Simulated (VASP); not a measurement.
# MgZn2TeSe2 (R-3m) in VASP: single point with PBE

Aim: the single point of MgZn2TeSe2 with PBE.

Everything below comes from runs of VASP 6.6.1. Logs are shortened: lines on timing, memory, paths and dates and some standing lists are left out, and cuts for length are marked.

**1. The cell of the first run**

Symmetry: R-3m, No. 166, trigonal system. Conventional cell: a = 5.385 Å, b = 5.385 Å, c = 15.940 Å, α = 90.00°, β = 90.00°, γ = 120.00°. Within 3.6 Å of Mg (site symmetry -3m) lie 2 Se at 2.70 Å and 6 Zn at 3.11 Å. Within 3.3 Å of Zn (site symmetry 3m) lie 1 Se at 2.51 Å and 1 Te at 2.76 Å and 3 Mg at 3.11 Å and 3 Zn at 3.12 Å. Within 3.6 Å of Te (site symmetry -3m) lie 2 Zn at 2.76 Å and 6 Se at 3.11 Å. Se (site symmetry 3m) has 1 Zn at 2.51 Å and 1 Mg at 2.70 Å and 3 Te at 3.11 Å and 3 Se at 3.11 Å within 3.3 Å.

The cell was generated, and may not be a known phase.

**2. Single point, PBE**

File INCAR:

```
SYSTEM = MgZn2TeSe2
  ALGO = Normal
  EDIFF = 1E-6
  ENCUT = 600
  GGA = PE
  GGA_COMPAT = .False.
  ISIF = 2
  ISMEAR = 0
  LASPH = .True.
  LCHARG = .False.
  LREAL = .False.
  LWAVE = .False.
  NBANDS = 31
  NELM = 120
  PREC = Accurate
  SIGMA = 0.15
```

File KPOINTS:

```
k-points
0
Gamma
  3 3 3
  0 0 0
```

File POSCAR:

```
MgZn2TeSe2
1.0
    2.6927292276      1.5546479462      5.3134793075
   -2.6927292276      1.5546479462      5.3134793075
    0.0000000000     -3.1092958870      5.3134793091
Mg Zn Te Se
1 2 1 2
Direct
    0.5000000000      0.5000000000      0.5000000000
    0.8267401941      0.8267401941      0.8267401941
    0.1732598059      0.1732598059      0.1732598059
    0.0000000000      0.0000000000      0.0000000000
    0.6693851972      0.6693851972      0.6693851972
    0.3306148028      0.3306148028      0.3306148028
```

Potentials or basis: VASP PAW PBE potentials, release 64 (Mg, Zn, Te, Se).

On the command line:

```sh
$ cat potpaw_PBE.64/Mg/POTCAR potpaw_PBE.64/Zn/POTCAR potpaw_PBE.64/Te/POTCAR potpaw_PBE.64/Se/POTCAR > POTCAR
$ mpirun -np 1 vasp_std > vasp.out
```

OUTCAR:

```text
SYSTEM = MgZn2TeSe2
   EDIFF = 1E-6
   ENCUT = 600
   GGA = PE
   ISIF = 2
   ISMEAR = 0
   LASPH = .True.
   LREAL = .False.
   NELM = 120
   PREC = Accurate

 ion  position               nearest neighbor table
   1  0.500  0.500  0.500-   5 2.70   6 2.70   3 3.11   2 3.11   3 3.11   3 3.11   2 3.11   2 3.11

   2  0.827  0.827  0.827-   5 2.51   4 2.76   1 3.11   1 3.11   1 3.11
   3  0.173  0.173  0.173-   6 2.51   4 2.76   1 3.11   1 3.11   1 3.11
   4  0.000  0.000  0.000-   2 2.76   3 2.76   5 3.11   6 3.11   5 3.11   5 3.11   6 3.11   6 3.11

   5  0.669  0.669  0.669-   2 2.51   1 2.70   4 3.11   4 3.11   4 3.11
   6  0.331  0.331  0.331-   3 2.51   1 2.70   4 3.11   4 3.11   4 3.11

  LATTYP: Found a trigonal (rhomboedric) cell.
 ALAT       =     6.1563612046
 COS(alpha) =     0.6173804304

  Lattice vectors:

 A1 = (   2.6927292276,   1.5546479462,   5.3134793075)
 A2 = (  -2.6927292276,   1.5546479462,   5.3134793075)
 A3 = (   0.0000000000,  -3.1092958870,   5.3134793091)

Analysis of symmetry for initial positions (statically):
=====================================================================
 Subroutine PRICEL returns:
 Original cell was already a primitive cell.

 Routine SETGRP: Setting up the symmetry group for a
 trigonal (rhombohedral) supercell.

 Subroutine GETGRP returns: Found 12 space group operations
 (whereof 12 operations were pure point group operations)
 out of a pool of 12 trial point group operations.

The static configuration has the point symmetry D_3d.

Analysis of symmetry for dynamics (positions and initial velocities):
=====================================================================
 Subroutine PRICEL returns:
 Original cell was already a primitive cell.

 Routine SETGRP: Setting up the symmetry group for a
 trigonal (rhombohedral) supercell.

 Subroutine GETGRP returns: Found 12 space group operations
 (whereof 12 operations were pure point group operations)
 out of a pool of 12 trial point group operations.

The dynamic configuration has the point symmetry D_3d.

 Subroutine INISYM returns: Found 12 space group operations
 (whereof 12 operations are pure point group operations),
 and found     1 'primitive' translations

----------------------------------------------------------------------------------------

                                     Primitive cell

  volume of cell :     133.4612

  direct lattice vectors                    reciprocal lattice vectors
     2.692729228  1.554647946  5.313479307     0.185685213  0.107205408  0.062733534
    -2.692729228  1.554647946  5.313479307    -0.185685213  0.107205408  0.062733534
     0.000000000 -3.109295887  5.313479309     0.000000000 -0.214410815  0.062733534

  length of vectors
     6.156361205  6.156361205  6.156361205     0.223399852  0.223399852  0.223399852

  position of ions in fractional coordinates (direct lattice)
     0.500000000  0.500000000  0.500000000
     0.826740194  0.826740194  0.826740194
     0.173259806  0.173259806  0.173259806
     0.000000000  0.000000000  0.000000000
     0.669385197  0.669385197  0.669385197
     0.330614803  0.330614803  0.330614803

  ion indices of the primitive-cell ions
   primitive index   ion index
                 1           1
                 2           2
                 3           3
                 4           4
                 5           5
                 6           6

----------------------------------------------------------------------------------------

 KPOINTS: k-points

Automatic generation of k-mesh.
 Grid dimensions read from file:
 generate k-points for:    3    3    3

 Generating k-lattice:

  Cartesian coordinates                     Fractional coordinates (reciprocal lattice)
     0.061895071  0.035735136  0.020911178     0.333333333 -0.000000000  0.000000000
    -0.061895071  0.035735136  0.020911178    -0.000000000  0.333333333  0.000000000
     0.000000000 -0.071470272  0.020911178     0.000000000  0.000000000  0.333333333

  Length of vectors
     0.074466617  0.074466617  0.074466617

  Shift w.r.t. Gamma in fractional coordinates (k-lattice)
     0.000000000  0.000000000  0.000000000

 Subroutine IBZKPT returns following result:
 ===========================================

 Found      6 irreducible k-points:

 Following reciprocal coordinates:
            Coordinates               Weight
  0.000000  0.000000  0.000000      1.000000
  0.333333  0.000000 -0.000000      6.000000
  0.333333  0.333333 -0.000000      6.000000
 -0.333333  0.333333  0.000000      6.000000
  0.333333  0.333333  0.333333      2.000000
 -0.333333  0.333333  0.333333      6.000000
   k-points           NKPTS =      6   k-points in BZ     NKDIM =      6   number of bands    NBANDS=     31
   number of dos      NEDOS =    301   number of ions     NIONS =      6
   total plane-waves  NPLWV = 125000
   dimension x,y,z NGX =    50 NGY =   50 NGZ =   50
   dimension x,y,z NGXF=   100 NGYF=  100 NGZF=  100
   ions per type =               1   2   1   2
   NGX,Y,Z   is equivalent  to a cutoff of  13.50, 13.50, 13.50 a.u.
   NGXF,Y,Z  is equivalent  to a cutoff of  27.00, 27.00, 27.00 a.u.
 SYSTEM =  MgZn2TeSe2
   PREC   = accura    normal or accurate (medium, high low for compatibility)
   ISTART =      0    job   : 0-new  1-cont  2-samecut
   ICHARG =      2    charge: 1-file 2-atom 10-const
   ISPIN  =      1    spin polarized calculation?
   LNONCOLLINEAR =      F non collinear calculations
   LSORBIT =      F    spin-orbit coupling
   LASPH  =      T    aspherical Exc in radial PAW
   ENCUT  =  600.0 eV  44.10 Ry    6.64 a.u.  12.30 12.30 12.30*2*pi/ulx,y,z
   NELM   =    120;   NELMIN=  2; NELMDL= -5     # of ELM steps
   EDIFF  = 0.1E-05   stopping-criterion for ELM
   LREAL  =      F    real-space projection
   EDIFFG = 0.1E-04   stopping-criterion for IOM
   NSW    =      0    number of steps for IOM
   IBRION =     -1    ionic relax: 0-MD 1-quasi-New 2-CG
   NFREE  =      0    steps in history (QN), initial steepest desc. (CG)
   ISIF   =      2    stress and relaxation
   ISYM   =      2    0-nonsym 1-usesym 2-fastsym
   POTIM  = 0.5000    time-step for ionic-motion
   TEBEG  =    0.0;   TEEND  =   0.0 temperature during run
   PSTRESS=    0.0 pullay stress
   NELECT =      44.0000    total number of electrons
   NUPDOWN=      -1.0000    fix difference up-down
   EMIN   =  10.00;   EMAX   =-10.00  energy-range for DOS
   EFERMI =   0.00;   METHOD = LEGACY
   ISMEAR =     0;   SIGMA  =   0.15  broadening in eV -4-tet -1-fermi 0-gaus
   EFERMI_NEDOS =   21; number of points for ismear=-14 and -15
   IALGO  =     38    algorithm
   IMIX   =      4    mixing-type and parameters
     AMIX     =   0.40;   BMIX     =  1.00
     AMIX_MAG =   1.60;   BMIX_MAG =  1.00
  volume/ion in A,a.u.               =      22.24       150.11
  Fermi-wavevector in a.u.,A,eV,Ry     =   1.130943  2.137172 17.402289  1.279032
  Thomas-Fermi vector in A             =   2.267641
   LORBIT       =      0    0 simple, 1 ext, 2 COOP (PROOUT), +10 PAW based schemes
   GGA     = PE    functional components
   LHFCALC =     F    Hartree Fock is set to
   AEXX    =    0.0000 exact exchange contribution
   IVDW    =     0    specifies the selected vdW correction
   LEPSILON=     F    determine dielectric tensor
   LRPA    =     F    only Hartree local field effects (RPA)
 non-spin polarized calculation
 Gauss-broadening in eV      SIGMA  =   0.15
  energy-cutoff  :      600.00
  volume of cell :      133.46
 maximum number of plane-waves:      4485
 NGX is ok and might be reduce to    50

 number of electron      43.9999994 magnetization

 Free energy of the ion-electron system (eV)
  ---------------------------------------------------
  ext. energy  EPLUGINS =         0.00000000
  ---------------------------------------------------
  free energy    TOTEN  =       -13.08537541 eV

  energy without entropy =      -13.03122871  energy(sigma->0) =      -13.05830206

 E-fermi :   4.2149     XC(G=0):  -9.8548

 val. band max:        4.1479457395   @ k =  -0.3333   0.3333   0.3333
 cond. band min:       4.2428100642   @ k =  -0.3333   0.3333   0.3333
 fundamental gap:      0.0948643247
 Fermi energy:         4.2148838870

 k-point     1 :       0.0000    0.0000    0.0000
  band No.  band energies     occupation
      1     -10.3068      2.00000
      2      -7.8143      2.00000
      3      -6.2321      2.00000
      4      -3.2427      2.00000
      5      -3.1207      2.00000
      6      -3.1207      2.00000
[... 23 lines left out ...]
     30      11.8532      0.00000
     31      11.8532      0.00000

 k-point     2 :       0.3333    0.0000   -0.0000
  band No.  band energies     occupation
      1      -9.7442      2.00000
      2      -8.3949      2.00000
      3      -6.9066      2.00000
      4      -3.2151      2.00000
      5      -3.1810      2.00000
      6      -3.1531      2.00000
[... 23 lines left out ...]
     30      10.9072      0.00000
     31      11.6357      0.00000

 k-point     3 :       0.3333    0.3333   -0.0000
  band No.  band energies     occupation
      1      -9.7170      2.00000
      2      -8.3616      2.00000
      3      -6.9856      2.00000
      4      -3.2649      2.00000
      5      -3.1635      2.00000
      6      -3.1250      2.00000
[... 23 lines left out ...]
     30       9.9479      0.00000
     31      10.3364      0.00000

 k-point     4 :      -0.3333    0.3333    0.0000
  band No.  band energies     occupation
      1      -8.9711      2.00000
      2      -8.9485      2.00000
      3      -7.5552      2.00000
      4      -3.2561      2.00000
      5      -3.2062      2.00000
      6      -3.1279      2.00000
[... 23 lines left out ...]
     30      10.5707      0.00000
     31      10.6850      0.00000

 k-point     5 :       0.3333    0.3333    0.3333
  band No.  band energies     occupation
      1     -10.2256      2.00000
      2      -7.8299      2.00000
      3      -6.3403      2.00000
      4      -3.2924      2.00000
      5      -3.0980      2.00000
      6      -3.0980      2.00000
[... 23 lines left out ...]
     30       8.5437      0.00000
     31       9.7006      0.00000

 k-point     6 :      -0.3333    0.3333    0.3333
  band No.  band energies     occupation
      1      -9.6614      2.00000
      2      -8.4053      2.00000
      3      -7.0022      2.00000
      4      -3.2964      2.00000
      5      -3.1395      2.00000
      6      -3.1330      2.00000
[... 23 lines left out ...]
     30       9.6579      0.00000
     31      10.4150      0.00000

------------------------ aborting loop because EDIFF is reached ----------------------------------------

  FORCE on cell =-STRESS in cart. coord.  units (eV):
  Direction    XX          YY          ZZ          XY          YZ          ZX
  --------------------------------------------------------------------------------------
  -------------------------------------------------------------------------------------
  Total        0.4584350      0.4584350     -0.2724181      0.0000000     -0.0000000      0.0000000
  in kB        5.5034287      5.5034287     -3.2703295      0.0000000     -0.0000000      0.0000000
  external PRESSURE =       2.5788426 kB  Pullay stress =       0.0000000 kB

 VOLUME and BASIS-vectors are now :
 -----------------------------------------------------------------------------
  energy-cutoff  :      600.00
  volume of cell :      133.46
      direct lattice vectors                 reciprocal lattice vectors
     2.692729228  1.554647946  5.313479307     0.185685213  0.107205408  0.062733534
    -2.692729228  1.554647946  5.313479307    -0.185685213  0.107205408  0.062733534
     0.000000000 -3.109295887  5.313479309     0.000000000 -0.214410815  0.062733534

 POSITION                                       TOTAL-FORCE (eV/Angst)
 -----------------------------------------------------------------------------------
      0.00000      0.00000      7.97022         0.000000      0.000000      0.000000
      0.00000      0.00000     13.17860        -0.000000     -0.000000     -0.001283
      0.00000      0.00000      2.76184        -0.000000      0.000000      0.001283
      0.00000      0.00000      0.00000        -0.000000      0.000000      0.000000
      0.00000      0.00000     10.67029        -0.000000     -0.000000     -0.047549
      0.00000      0.00000      5.27014        -0.000000      0.000000      0.047549
 -----------------------------------------------------------------------------------
    total drift:                                0.000000      0.000000     -0.000000

  FREE ENERGIE OF THE ION-ELECTRON SYSTEM (eV)
  ---------------------------------------------------
  free  energy   TOTEN  =       -13.0853754102 eV

  energy  without entropy=      -13.0312287125  energy(sigma->0) =      -13.05830206
```

Wall time 1.9 min (1 thread of Intel Xeon 8481C, shared host); peak memory 0.36 GiB.

Results:

```
Free energy            : -13.0854 eV
Pressure               : 0.3 GPa
Largest force          : 0.048 eV/Å
Band gap on the k mesh : zero (bands 22 and 23 overlap by 1.49 eV)
```

Forces on the atoms (eV/Å):
```
Mg   0.000  0.000  0.000
Zn   0.000  0.000 -0.001
Zn   0.000  0.000  0.001
Te   0.000  0.000  0.000
Se   0.000  0.000 -0.048
Se   0.000  0.000  0.048
```

Stress tensor (GPa, compression positive):
```
 0.55  0.00  0.00
 0.00  0.55  0.00
 0.00  0.00 -0.33
```

Levels at points of the mesh, in eV from the Fermi level:
```csv
k point,band 19,band 20,band 21,band 22,band 23,band 24
"(0.00, 0.00, 0.00)",-3.91,-2.84,-2.60,0.92,0.92,1.46
```

Caveat: the k points lie up to 0.47 Å⁻¹ apart, too coarse for converged energies and pressures of a metal; spin-orbit coupling is left out, which moves the levels of the heavy elements.

The gap in the log of VASP goes by the Fermi energy; the results here count the filled bands.